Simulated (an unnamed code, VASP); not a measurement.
**ZnO in VASP and in the unnamed code**

```
Zn O
1.0
     3.18734    0.00000    0.00000
    -1.59367    2.76031    0.00000
     0.00000    0.00000    5.15283
Zn O
2 2
Direct
  0.33333 0.66667 0.98355
  0.66667 0.33333 0.48355
  0.33333 0.66667 0.39845
  0.66667 0.33333 0.89845
```

Change from the starting cell: polar distortion scaled by 0.70.

Alike in both runs: task single point; functional LDA; k mesh 9 × 9 × 6; no spin polarisation.

|  | VASP | unnamed code |
| --- | --- | --- |
| version | VASP 6.6.1 | unnamed code |
| potentials or method | VASP PAW LDA potentials, release 64 (Zn, O), cutoff 520 eV | scalar-relativistic, plane waves, PAW |
| occupations | gaussian, width 0.01 eV | fixed |
| valence electrons in the cell | 36 | 36 |

The unnamed code gave:

```
gap on the k mesh at the Fermi level (eV)                     : 0.83
least direct gap on the mesh (eV)                             : 0.83
pressure (GPa)                                                : 2.3
traceless stress, the component that is largest in VASP (GPa) : -8.68
rms of the force components (eV/Å)                            : 0.402
```

**Question.** Which values does VASP return?

**Answer.** gap on the k mesh at the Fermi level (eV): 0.85; least direct gap on the mesh (eV): 0.85; pressure (GPa): 3.6; traceless stress, the component that is largest in VASP (GPa): -9.43; rms of the force components (eV/Å): 0.425.

LDA's correlation is that of Perdew and Zunger in VASP and of Perdew and Wang (1992) in the unnamed code. Atom by atom the forces differ by 0.023 eV/Å (rms over components).

Time and hardware:

|  | VASP | unnamed code |
| --- | --- | --- |
| wall time | not given | 2.1 s |
| run on | 1 core | 4 threads |
| processor | AMD EPYC 7R13 | Intel Xeon 6975P-C (Granite Rapids) |
| launch command | `mpirun -np 1 vasp_std > vasp.out` | `dft run input.yaml --threads 4 --pin off --max-ram 10240MiB --backend cpu --events-out ev --progress --plain --runs-dir out` |

Each time is that of a single run on a shared host, so it is rough. A time includes anything else that the run computed. The unnamed code was a development build.
